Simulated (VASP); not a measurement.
# Se (Im-3m) in VASP: a series of runs

Runs on Se. Level: PBEsol. Tasks: relaxation of cell and atoms, single point.

Everything below comes from runs of VASP 6.6.1. Logs are shortened: lines on timing, memory, paths and dates and some standing lists are left out, and cuts for length are marked.

**1. The cell of the first run**

The structure is cubic, space group Im-3m (No. 229). The conventional cell has a = 2.771 Å, b = 2.771 Å, c = 2.771 Å, α = 90.00°, β = 90.00°, γ = 90.00°. Se (site symmetry m-3m) has 14 Se at 2.40 to 2.77 Å within 3.2 Å.

This isn't the form of Se at room conditions, which is trigonal, of chains.

**2. Relaxation of cell and atoms, PBEsol, target pressure 250 GPa, at which the enthalpy is minimised**

File INCAR:

```
SYSTEM = Se
PREC = Accurate
ENCUT = 500
EDIFF = 1E-7
ISMEAR = 0
SIGMA = 0.1
LREAL = .FALSE.
LASPH = .TRUE.
NELM = 120
ALGO = Normal
ISIF = 3
LWAVE = .FALSE.
LCHARG = .FALSE.
GGA = PS
IBRION = 2
NSW = 70
EDIFFG = -0.004
PSTRESS = 2500.0
GGA_COMPAT = .FALSE.
NELMIN = 4
```

File KPOINTS:

```
Automatic mesh
0
G
  20 20 20
  0 0 0
```

File POSCAR:

```
Se
1.0
   -1.3853290717      1.3853290717      1.3853290717
    1.3853290717     -1.3853290717      1.3853290717
    1.3853290717      1.3853290717     -1.3853290717
Se
1
Direct
    0.0000000000      0.0000000000      0.0000000000
```

Potentials or basis: VASP PAW PBE potentials, release 64 (Se).

Started as:

```sh
> cat potpaw_PBE.64/Se/POTCAR > POTCAR
> mpirun -np 1 vasp_std > vasp.out
```

OUTCAR:

```text
SYSTEM = Se
   PREC = Accurate
   ENCUT = 500
   EDIFF = 1E-7
   ISMEAR = 0
   LREAL = .FALSE.
   LASPH = .TRUE.
   NELM = 120
   ISIF = 3
   GGA = PS
   IBRION = 2
   NSW = 70
   EDIFFG = -0.004
   PSTRESS = 2500.0
   NELMIN = 4

 ion  position               nearest neighbor table
   1  0.000  0.000  0.000-

  LATTYP: Found a body centered cubic cell.
 ALAT       =     2.7706581434

  Lattice vectors:

 A1 = (  -1.3853290717,   1.3853290717,   1.3853290717)
 A2 = (   1.3853290717,  -1.3853290717,   1.3853290717)
 A3 = (   1.3853290717,   1.3853290717,  -1.3853290717)

Analysis of symmetry for initial positions (statically):
=====================================================================
 Subroutine PRICEL returns:
 Original cell was already a primitive cell.

 Routine SETGRP: Setting up the symmetry group for a
 body centered cubic supercell.

 Subroutine GETGRP returns: Found 48 space group operations
 (whereof 48 operations were pure point group operations)
 out of a pool of 48 trial point group operations.

The static configuration has the point symmetry O_h .

Analysis of symmetry for dynamics (positions and initial velocities):
=====================================================================
 Subroutine PRICEL returns:
 Original cell was already a primitive cell.

 Routine SETGRP: Setting up the symmetry group for a
 body centered cubic supercell.

 Subroutine GETGRP returns: Found 48 space group operations
 (whereof 48 operations were pure point group operations)
 out of a pool of 48 trial point group operations.

The dynamic configuration has the point symmetry O_h .

 Subroutine INISYM returns: Found 48 space group operations
 (whereof 48 operations are pure point group operations),
 and found     1 'primitive' translations

----------------------------------------------------------------------------------------

                                     Primitive cell

  volume of cell :      10.6345

  direct lattice vectors                    reciprocal lattice vectors
    -1.385329072  1.385329072  1.385329072     0.000000000  0.360925076  0.360925076
     1.385329072 -1.385329072  1.385329072     0.360925076  0.000000000  0.360925076
     1.385329072  1.385329072 -1.385329072     0.360925076  0.360925076  0.000000000

  length of vectors
     2.399460337  2.399460337  2.399460337     0.510425137  0.510425137  0.510425137

  position of ions in fractional coordinates (direct lattice)
     0.000000000  0.000000000  0.000000000

  ion indices of the primitive-cell ions
   primitive index   ion index
                 1           1

----------------------------------------------------------------------------------------

 KPOINTS: Automatic mesh

Automatic generation of k-mesh.
 Grid dimensions read from file:
 generate k-points for:   20   20   20

 Generating k-lattice:

  Cartesian coordinates                     Fractional coordinates (reciprocal lattice)
     0.000000000  0.018046254  0.018046254     0.050000000  0.000000000  0.000000000
     0.018046254  0.000000000  0.018046254     0.000000000  0.050000000  0.000000000
     0.018046254  0.018046254  0.000000000     0.000000000  0.000000000  0.050000000

  Length of vectors
     0.025521257  0.025521257  0.025521257

  Shift w.r.t. Gamma in fractional coordinates (k-lattice)
     0.000000000  0.000000000  0.000000000

 Subroutine IBZKPT returns following result:
 ===========================================

 Found    256 irreducible k-points:

 Following reciprocal coordinates:
            Coordinates               Weight
  0.000000  0.000000  0.000000      1.000000
  0.050000  0.000000  0.000000     12.000000
  0.100000  0.000000  0.000000     12.000000
  0.150000  0.000000  0.000000     12.000000
  0.200000  0.000000  0.000000     12.000000
  0.250000  0.000000  0.000000     12.000000
[... 16 lines left out ...]
  0.200000  0.100000  0.000000     48.000000
  0.250000  0.100000  0.000000     48.000000
 [... further k-points ...]
   k-points           NKPTS =    256   k-points in BZ     NKDIM =    256   number of bands    NBANDS=      7
   number of dos      NEDOS =    301   number of ions     NIONS =      1
   total plane-waves  NPLWV =   5832
   dimension x,y,z NGX =    18 NGY =   18 NGZ =   18
   dimension x,y,z NGXF=    36 NGYF=   36 NGZF=   36
   ions per type =               1
   NGX,Y,Z   is equivalent  to a cutoff of  12.47, 12.47, 12.47 a.u.
   NGXF,Y,Z  is equivalent  to a cutoff of  24.94, 24.94, 24.94 a.u.
 SYSTEM =  Se
   PREC   = accura    normal or accurate (medium, high low for compatibility)
   ISTART =      0    job   : 0-new  1-cont  2-samecut
   ICHARG =      2    charge: 1-file 2-atom 10-const
   ISPIN  =      1    spin polarized calculation?
   LNONCOLLINEAR =      F non collinear calculations
   LSORBIT =      F    spin-orbit coupling
   LASPH  =      T    aspherical Exc in radial PAW
   ENCUT  =  500.0 eV  36.75 Ry    6.06 a.u.   4.37  4.37  4.37*2*pi/ulx,y,z
   NELM   =    120;   NELMIN=  4; NELMDL= -5     # of ELM steps
   EDIFF  = 0.1E-06   stopping-criterion for ELM
   LREAL  =      F    real-space projection
   EDIFFG = -.4E-02   stopping-criterion for IOM
   NSW    =     70    number of steps for IOM
   IBRION =      2    ionic relax: 0-MD 1-quasi-New 2-CG
   NFREE  =      1    steps in history (QN), initial steepest desc. (CG)
   ISIF   =      3    stress and relaxation
   ISYM   =      2    0-nonsym 1-usesym 2-fastsym
   POTIM  = 0.5000    time-step for ionic-motion
   TEBEG  =    0.0;   TEEND  =   0.0 temperature during run
   PSTRESS= 2500.0 pullay stress
   NELECT =       6.0000    total number of electrons
   NUPDOWN=      -1.0000    fix difference up-down
   EMIN   =  10.00;   EMAX   =-10.00  energy-range for DOS
   EFERMI =   0.00;   METHOD = LEGACY
   ISMEAR =     0;   SIGMA  =   0.10  broadening in eV -4-tet -1-fermi 0-gaus
   EFERMI_NEDOS =   21; number of points for ismear=-14 and -15
   IALGO  =     38    algorithm
   IMIX   =      4    mixing-type and parameters
     AMIX     =   0.40;   BMIX     =  1.00
     AMIX_MAG =   1.60;   BMIX_MAG =  1.00
  volume/ion in A,a.u.               =      10.63        71.77
  Fermi-wavevector in a.u.,A,eV,Ry     =   1.352754  2.556335 24.897908  1.829945
  Thomas-Fermi vector in A             =   2.480067
   LORBIT       =      0    0 simple, 1 ext, 2 COOP (PROOUT), +10 PAW based schemes
   GGA     = PS    functional components
   LHFCALC =     F    Hartree Fock is set to
   AEXX    =    0.0000 exact exchange contribution
   IVDW    =     0    specifies the selected vdW correction
   LEPSILON=     F    determine dielectric tensor
   LRPA    =     F    only Hartree local field effects (RPA)
 conjugate gradient relaxation of ions
 non-spin polarized calculation
 Gauss-broadening in eV      SIGMA  =   0.10
  energy-cutoff  :      500.00
  volume of cell :       10.63
 maximum number of plane-waves:       279
 NGX is ok and might be reduce to    18

--------------------------------------- Ionic step        1  -------------------------------------------

 number of electron       6.0000001 magnetization

 Free energy of the ion-electron system (eV)
  ---------------------------------------------------
  ext. energy  EPLUGINS =         0.00000000
  ---------------------------------------------------
  free energy    TOTEN  =        -0.36708865 eV

  energy without entropy =       -0.36494113  energy(sigma->0) =       -0.36601489

------------------------ aborting loop because EDIFF is reached ----------------------------------------

  FORCE on cell =-STRESS in cart. coord.  units (eV):
  Direction    XX          YY          ZZ          XY          YZ          ZX
  --------------------------------------------------------------------------------------
  -------------------------------------------------------------------------------------
  Total       12.6705486     12.6705486     12.6705486     -0.0000000     -0.0000000      0.0000000
  in kB     1908.9175241   1908.9175241   1908.9175241     -0.0000000     -0.0000000      0.0000000
  external PRESSURE =    -591.0824759 kB  Pullay stress =    2500.0000000 kB
[... 133 lines left out ...]
  enthalpy is  TOTEN    =        16.0827400379 eV   P V=       15.5270529612

--------------------------------------- Ionic step        5  -------------------------------------------

 number of electron       5.9999999 magnetization

 Free energy of the ion-electron system (eV)
  ---------------------------------------------------
  ext. energy  EPLUGINS =         0.00000000
  ---------------------------------------------------
  free energy    TOTEN  =         0.65241293 eV

  energy without entropy =        0.65408309  energy(sigma->0) =        0.65324801

 E-fermi :  17.6571     XC(G=0): -14.2028

 val. band max:       17.6458040817   @ k =  -0.3500   0.3500   0.1000
 cond. band min:      17.6791340172   @ k =   0.3000   0.1500   0.0500
 fundamental gap:      0.0333299355
 Fermi energy:        17.6570630498

 k-point     1 :       0.0000    0.0000    0.0000
  band No.  band energies     occupation
      1      -8.4431      2.00000
      2      26.6030      0.00000
      3      26.6030      0.00000
      4      26.6030      0.00000
      5      32.1571      0.00000
      6      32.1571      0.00000
      7      32.1571      0.00000
[... 221 lines left out ...]
 k-point    24 :       0.2500    0.1000    0.0000
  band No.  band energies     occupation
      1      -4.4092      2.00000
      2      11.9712      2.00000
      3      17.6970      0.57263
      4      21.5878      0.00000
      5      27.7606      0.00000
      6      30.2073      0.00000
      7      34.2356      0.00000

 [... further k-points ...]
[... 5 lines left out ...]
  --------------------------------------------------------------------------------------
  -------------------------------------------------------------------------------------
  Total       15.4255412     15.4255412     15.4255412      0.0000000     -0.0000000     -0.0000000
  in kB     2499.4084420   2499.4084420   2499.4084420      0.0000000     -0.0000000     -0.0000000
  external PRESSURE =      -0.5915580 kB  Pullay stress =    2500.0000000 kB
[... 16 lines left out ...]
  FREE ENERGIE OF THE ION-ELECTRON SYSTEM (eV)
  ---------------------------------------------------
  free  energy   TOTEN  =         0.6524129332 eV

  energy  without entropy=        0.6540830884  energy(sigma->0) =        0.65324801

  enthalpy is  TOTEN    =        16.0816050797 eV   P V=       15.4291921465

 reached required accuracy - stopping structural energy minimisation
```

It took 42 s on 1 thread of Intel Xeon (Emerald Rapids), shared host; peak memory 0.14 GiB.

What came out:

- Free energy: 0.6524 eV
- Relaxed volume: 9.89 Å³/atom
- Relaxed cell: a = 2.342 Å, b = 2.342 Å, c = 2.342 Å, α = 109.47°, β = 109.47°, γ = 109.47°
- Space group after relaxing (to 0.1 Å): Im-3m (No. 229)
- Energy change on relaxing (the run minimises the enthalpy): +1019.5 meV/atom
- Ionic steps: 5
- Pressure after relaxing: 249.9 GPa
- Band gap on the k mesh: zero (bands 3 and 4 overlap by 18.55 eV)

The path:
```tsv
step	energy change (eV)	largest force (eV/Å)	pressure (GPa)	volume (Å³)
1	0.0000	0.0000	190.89	10.63
2	18.5738	0.0000	1530.90	5.67
3	0.7615	0.0000	234.81	10.06
4	0.9228	0.0000	244.31	9.95
5	1.0195	0.0000	249.94	9.89
```

Final structure:
```
Se
1.0
    -1.35213    1.35213    1.35213
     1.35213   -1.35213    1.35213
     1.35213    1.35213   -1.35213
Se
1
Cartesian
  0.0000 0.0000 0.0000
```

Caveat: the cell is relaxed towards a set pressure, so the run minimises the enthalpy, not the energy; the PAW data sets were made with another functional, which shifts forces and pressure a little.

(Continued in part 2 of 3.)

The gap in the log of VASP goes by the Fermi energy; the results here count the filled bands.